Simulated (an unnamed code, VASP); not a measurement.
# Mg: VASP beside the unnamed code

```
CELL_PARAMETERS angstrom
3.12549 0.00000 0.00000
-1.56274 2.70675 0.00000
0.00000 0.00000 5.29544
ATOMIC_POSITIONS crystal
Mg 0.33333 0.66667 0.25000
Mg 0.66667 0.33333 0.75000
```

Change from the starting cell: z stretched by +3 % at fixed volume, crystal datasets.

Alike in both runs: task electric field gradients; functional r2SCAN; k mesh 15 × 15 × 8; occupations fermi-dirac, width 0.08 eV; no spin polarisation.

|  | VASP | unnamed code |
| --- | --- | --- |
| version | VASP 6.6.1 | unnamed code |
| potentials or method | VASP PAW PBE potentials, release 64 (Mg), cutoff 520 eV | all-electron PAW with datasets made for the crystal, scalar-relativistic |

```tsv
	VASP	unnamed code	unnamed code less VASP
pressure (GPa)	0.2	0.4	+0.26
traceless stress, the component that is largest in VASP (GPa)	-2.00	-2.02	-0.021
size of Vzz on the site where it differs most (V/Å²)	3.2	3.2	-0.02
```

VASP's potentials were made for PBE, not for r2SCAN. The unnamed code ran all-electron here, and VASP with PAW potentials.
